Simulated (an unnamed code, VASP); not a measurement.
Two plane-wave programs on Sc2GaSbAs2

File INCAR:

```
SYSTEM = Sc2GaSbAs2
  ALGO = Normal
  EDIFF = 1E-6
  ENCUT = 520
  GGA = PE
  ISIF = 2
  ISMEAR = 0
  ISPIN = 2
  LASPH = .TRUE.
  LCHARG = .FALSE.
  LMAXMIX = 4
  LORBIT = 11
  LREAL = .FALSE.
  LWAVE = .FALSE.
  MAGMOM = 1 1 0 0 0 0
  NBANDS = 38
  NELM = 150
  PREC = Accurate
  SIGMA = 0.1
```

The input KPOINTS:

```
k-points
0
G
  6 6 2
  0 0 0
```

POSCAR

```
Sc2GaSbAs2
1.0
    4.9815383927      0.0000000000      0.0000000000
   -2.4907691964      4.3141387980      0.0000000000
    0.0000000000      0.0000000000     10.9759554811
Sc Ga Sb As
2 1 1 2
Direct
    0.0000000000      0.0000000000      0.2531332002
    0.0000000000      0.0000000000      0.7468667998
    0.0000000000      0.0000000000      0.0000000000
    0.0000000000      0.0000000000      0.5000000000
    0.3333333333      0.6666666667      0.5000000000
    0.6666666667      0.3333333333      0.5000000000
```

Input for the unnamed code:

```yaml
crystal:
  lattice:
    - [4.9815383927, 0.0, 0.0]
    - [-2.4907691964, 4.314138798, 0.0]
    - [0.0, 0.0, 10.9759554811]
  atoms:
    - { symbol: Sc, position: [0.0, 0.0, 0.2531332002], spin: 1.0 }
    - { symbol: Sc, position: [0.0, 0.0, 0.7468667998], spin: 1.0 }
    - { symbol: Ga, position: [0.0, 0.0, 0.0] }
    - { symbol: Sb, position: [0.0, 0.0, 0.5] }
    - { symbol: As, position: [0.3333333333, 0.6666666667, 0.5] }
    - { symbol: As, position: [0.6666666667, 0.3333333333, 0.5] }
basis:
  ecutwfc: 420
kpoints:
  mp_grid: { grid: [6, 6, 2] }
hamiltonian:
  xc: pbe
scf:
  occupations: { method: gaussian, width: 0.1 }
  lower_state_search: "off"
output:
  forces: true
  stress: true
  eigenvalues: true
  populations: true
magnetization:
  spin_polarized: true
```

Alike in both runs: task single point; functional PBE; k mesh 6 × 6 × 2; occupations gaussian, width 0.1 eV; collinear spin.

```csv
,VASP,unnamed code
version,VASP 6.6.1,unnamed code
potentials or method,"VASP PAW PBE potentials, release 64 (Sc_sv, Ga_d, Sb, As)","scalar-relativistic, plane waves, PAW"
plane-wave cutoff (eV),520,420
valence electrons in the cell,50,80
```

```csv
,VASP,unnamed code,unnamed code less VASP
gap on the k mesh at the Fermi level (eV),none,none,-
pressure (GPa),0.0,0.0,-0.03
"traceless stress, the component that is largest in VASP (GPa)",0.25,0.20,-0.045
rms of the force components (eV/Å),0.007,0.010,+0.0034
net moment per atom (μB),0.01,0.00,-0.010
```

Atom by atom the forces differ by 0.003 eV/Å (rms over components). A gap of «none» marks a metal or a gap that the smearing closes. VASP's potentials hold 50 valence electrons a cell and the unnamed code's 80, so a difference there can come from the potentials and not from the codes. The unnamed code's warnings: seeded moment not kept.

Spin-orbit coupling is off throughout.

Cost of the runs:

|  | unnamed code | VASP |
| --- | --- | --- |
| wall time | 62 s | not given |
| run on | 1 thread | 1 core |
| processor | Arm Neoverse V2 | Intel Xeon 8259CL |
| launch command | `dft run input.yaml --threads 1 --pin off --max-ram 2560MiB --backend cpu --events-out ev --progress --plain --runs-dir out` | `mpirun -np 1 vasp_std > vasp.out` |

Each time is that of a single run on a host shared with other jobs, which can slow it. A time includes anything else that the run computed. The unnamed code was a development build.
